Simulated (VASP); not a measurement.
## ZrB2: electric field gradients with PBE

Crystal: ZrB2.

```xyz
3
Lattice="3.1700 0.0000 0.0000 -1.5850 2.7453 0.0000 0.0000 0.0000 3.5330" Properties=species:S:1:pos:R:3 pbc="T T T"
Zr    0.0000    0.0000    0.0000
B     0.0000    1.8302    1.7665
B     1.5850    0.9151    1.7665
```

```yaml
Program: VASP 6.6.1
Task: electric field gradients
Functional: PBE
Potentials_or_basis: VASP PAW PBE potentials, release 64 (Zr_sv, B)
Cutoff: 420 eV
k_mesh: 17 × 17 × 13
Occupations: fermi-dirac, width 0.05 eV
Spin: no spin polarisation
Dipole_correction: no
Further_INCAR_settings: ALGO = Normal; EDIFF = 1e-08; NBANDS = 16
```

* Pressure: 0.9 GPa
* Band gap on the k mesh: zero (bands 9 and 10 overlap by 1.23 eV)
* Largest electric field gradient by atom: Zr +41.8; B +1.8 V/Å²

Stress tensor (GPa, compression positive):
```
0.72 0.00 0.00
0.00 0.72 0.00
0.00 0.00 1.37
```

Levels at points of the mesh, in eV from the Fermi level:
```
           k point  band 5  band 6  band 7  band 8  band 9  band 10  band 11  band 12  band 13  band 14
(0.00, 0.00, 0.00)  -12.81   -2.71   -2.71   -2.66   -2.43     3.32     3.32     4.10     4.10     4.78
```

Electric field gradients, principal values (V/Å²):
```
atom    least   middle  greatest (by size)
1 Zr  -20.895  -20.895              41.789
 2 B   -0.887   -0.887               1.775
 3 B   -0.887   -0.887               1.775
```

Run time: 68 s on 1 thread of Intel(R) Xeon(R) Processor (Emerald Rapids) (shared host), peak memory 0.2 GiB.

Caveat: without QUAD_EFG the Cq values of the log hold for a quadrupole moment of 1 mb, not for the nuclei.
